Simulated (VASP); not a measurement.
A run of VASP 6.6.1 is set up as follows.

INCAR

```
  PREC = Accurate
  ENCUT = 600
  EDIFF = 1E-6
  ISMEAR = 0
  SIGMA = 0.1
  LREAL = F
  LASPH = T
  NELM = 200
  ALGO = Normal
  ISIF = 2
  LWAVE = F
  LCHARG = F
  GGA = PE
  NBANDS = 28
  GGA_COMPAT = F
  LMAXMIX = 6
```

File KPOINTS:

```
Automatic mesh
0
Gamma
  4 4 4
```

POSCAR

```
Ho3F2
1.0
    4.1431900100      0.0000000000      0.0000000000
    0.0000000000      5.0969052500      0.0000000000
    0.0000000000      0.0000000000      6.1444288400
Ho F
3 2
Direct
    0.0000000000      0.0000000000      0.5000000000
    0.5000000000      0.0000000000      0.0000000000
    0.0000000000      0.0000000000      0.0000000000
    0.5000000000      0.5000000000      0.5000000000
    0.5000000000      0.0000000000      0.5000000000
```

Potentials or basis: VASP PAW PBE potentials, release 64 (Ho_3, F), 4f in core.

Command:

```console
$ cat potpaw_PBE.64/Ho_3/POTCAR potpaw_PBE.64/F/POTCAR > POTCAR
$ mpirun -np 1 vasp_std > vasp.out
```

(1) Predict the pressure.

(2) Estimate the band gap on the k mesh.

Answers

(1) 23.8 GPa.

(2) zero (an odd number of electrons rules out a gap without spin polarisation).

Caveat: the k points lie up to 0.38 Å⁻¹ apart, too coarse for converged energies and pressures of a metal; atoms lie so close that the PAW spheres overlap strongly, which falsifies energies and pressures; spin-orbit coupling is left out, which moves the levels of the heavy elements; the 4f electrons are frozen in the core, so they carry no moment and show no levels; an odd number of electrons without spin polarisation forces a metal; a magnetic or distorted state may lie lower; the run has no spin polarisation.

The PBE single point behind this (5 atoms in its input) took 52 s on one MPI rank of Intel Xeon 6975P-C (Granite Rapids). The host was shared with other jobs, which can slow a run.
